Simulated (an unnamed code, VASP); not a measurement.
# GaSb in VASP and in the unnamed code

File INCAR:

```
PREC = Accurate
ENCUT = 520
EDIFF = 1E-6
ISMEAR = 0
SIGMA = 0.15
LREAL = False
LASPH = True
NELM = 80
ALGO = Normal
ISIF = 2
LWAVE = False
LCHARG = False
GGA = PE
NBANDS = 16
```

File KPOINTS:

```
Automatic mesh
0
Gamma
  18 18 18
```

File POSCAR:

```
GaSb
1.0
   -1.7799197899      2.6544609813      2.9492705368
    1.7799197899     -2.6544609813      2.9492705368
    1.7799197899      2.6544609813     -2.9492705368
Ga Sb
1 1
Direct
    0.0000000000      0.0000000000      0.0000000000
    0.5000000000      0.5000000000      0.0000000000
```

Input for the unnamed code:

```yaml
crystal:
  lattice:
    - [-1.7799197899, 2.6544609813, 2.9492705368]
    - [1.7799197899, -2.6544609813, 2.9492705368]
    - [1.7799197899, 2.6544609813, -2.9492705368]
  atoms:
    - { symbol: Ga, position: [0.0, 0.0, 0.0] }
    - { symbol: Sb, position: [0.5, 0.5, 0.0] }
basis:
  ecutwfc: 420
kpoints:
  mp_grid: { grid: [18, 18, 18] }
hamiltonian:
  xc: pbe
  pseudopotentials: { kind: paw, paw: { folder: soft_1 } }
scf:
  occupations: { method: gaussian, width: 0.15 }
output:
  forces: true
  stress: true
  eigenvalues: true
```

Change from the starting cell: volume 27.869 Å^3 an atom, stretch along a over the lengths across it, relative to the relaxed cell 1.0835.

Alike in both runs: task single point; functional PBE; k mesh 18 × 18 × 18; occupations gaussian, width 0.15 eV; no spin polarisation.

```csv
,VASP,unnamed code
version,VASP 6.6.1,unnamed code
potentials or method,"VASP PAW PBE potentials, release 64 (Ga_d, Sb)","scalar-relativistic, plane waves, PAW"
plane-wave cutoff (eV),520,420
valence electrons in the cell,18,28
```

The unnamed code gave:

```
gap on the k mesh at the Fermi level (eV)                     : none
pressure (GPa)                                                : -5.3
traceless stress, the component that is largest in VASP (GPa) : 1.42
```

Question: What did VASP give for the same quantities?

Answer: gap on the k mesh at the Fermi level (eV): none; pressure (GPa): -5.3; traceless stress, the component that is largest in VASP (GPa): 1.44.

A gap of «none» marks a metal or a gap that the smearing closes. VASP's potentials hold 18 valence electrons a cell and the unnamed code's 28, so a difference there can come from the potentials and not from the codes.

Spin-orbit coupling is off throughout.

How long it took:

- unnamed code: 16 s of wall time on 2 threads of an Intel Xeon Platinum 8488C (Sapphire Rapids), started by `dft run input.yaml --threads 2 --pin off --max-ram 4096MiB --backend cpu --events-out ev --progress --plain --runs-dir out`.

Each time is that of a single run on a shared host, so it is rough. A run may also have computed things that aren't shown. The unnamed code was a development build. These times show the scale of the cost.
